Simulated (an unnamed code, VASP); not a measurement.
**NiO2: VASP beside the unnamed code**

```
Ni O
1.0
     2.77345    0.00000    0.00000
    -1.38673    2.40188    0.00000
     0.00000    0.00000   10.27003
Ni O
2 4
Direct
  0.00000 0.00000 0.00000
  0.00000 0.00000 0.50000
  0.66667 0.33333 0.09159
  0.66667 0.33333 0.40841
  0.33333 0.66667 0.90841
  0.33333 0.66667 0.59159
```

Alike in both runs: task single point; functional r2SCAN; k mesh 12 × 12 × 4; occupations gaussian, width 0.05 eV; no spin polarisation.

|  | VASP | unnamed code |
| --- | --- | --- |
| version | VASP 6.6.1 | unnamed code |
| potentials or method | VASP PAW PBE potentials, release 64 (Ni, O) | scalar-relativistic, plane waves, PAW |
| plane-wave cutoff (eV) | 520 | 500 |
| valence electrons in the cell | 44 | 60 |

|  | VASP | unnamed code | unnamed code less VASP |
| --- | --- | --- | --- |
| gap on the k mesh at the Fermi level (eV) | 1.57 | 1.63 | +0.064 |
| least direct gap on the mesh (eV) | 1.76 | 1.84 | +0.075 |
| pressure (GPa) | 1.5 | 0.0 | -1.42 |
| traceless stress, the component that is largest in VASP (GPa) | -0.47 | -0.03 | +0.435 |
| rms of the force components (eV/Å) | 0.064 | 0.001 | -0.0633 |

VASP's potentials were made for PBE, not for r2SCAN. Atom by atom the forces differ by 0.063 eV/Å (rms over components). VASP's potentials hold 44 valence electrons a cell and the unnamed code's 60, so a difference there can come from the potentials and not from the codes.

Time and hardware:

- unnamed code: 48 s of wall time on 1 thread of an Intel Xeon at 2.5 GHz (Skylake/Cascade Lake), started by `dft run input.yaml --threads 1 --pin off --max-ram 2560MiB --backend cpu --events-out ev --progress --plain --runs-dir out`.

Each time is that of a single run on a shared host, so it is rough. A time includes anything else that the run computed. The unnamed code was a development build.
